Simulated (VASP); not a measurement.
Here is a VASP 6.6.1 calculation.

Contents of INCAR:

```
PREC     = Accurate       # precision mode
ENCUT    = 520            # plane-wave cutoff, eV
EDIFF    = 1E-6           # SCF threshold, eV
ISMEAR   = 0              # smearing method
SIGMA    = 0.04           # smearing width, eV
LREAL    = False          # projectors in reciprocal space
LASPH    = True           # aspherical terms in the spheres
NELM     = 200            # most SCF steps
ALGO     = Normal         # electronic algorithm
ISIF     = 2              # what is computed and relaxed
LWAVE    = False          # write WAVECAR
LCHARG   = False          # write CHGCAR
MAGMOM   = 0 0 0 0 0 0    # initial moments
LORBIT   = 11             # projections on sites
LSORBIT  = True           # spin-orbit coupling
GGA_COMPAT= False        
LORBMOM  = True         
LDIPOL   = True         
IDIPOL   = 3            
DIPOL    = 0.5 0.5 0.640
GGA      = PS             # functional
NBANDS   = 30             # bands
NELMDL   = -8
```

KPOINTS

```
Automatic mesh
0
Gamma
  12 12 1
```

File POSCAR:

```
GaN
1.0
    3.1478354560      0.0000000000      0.0000000000
   -1.5739177280      2.7261054719      0.0000000000
    0.0000000000      0.0000000000     21.3200000000
Ga N
1 1
Direct
    0.3333333333      0.6666666667      0.6388188184
    0.0000000000      0.0000000000      0.6406569268
```

Potentials or basis: VASP PAW PBE potentials, release 64 (Ga_d, N).

Run with:

```sh
$ cat potpaw_PBE.64/Ga_d/POTCAR potpaw_PBE.64/N/POTCAR > POTCAR
$ mpirun -np 1 vasp_ncl > vasp.out
```

(1) What does it give for the largest force?

(2) Estimate the net moment.

## Answers

(1) 0.140 eV/Å.

(2) 0.00 μB per cell.

Caveat: the PAW data sets were made with another functional, which shifts forces and pressure a little.

Run time: the PBEsol single point with spin-orbit coupling behind this (2 atoms in its input) needed 22 min on one MPI rank of Intel Xeon 8259CL. The host was shared with other jobs.
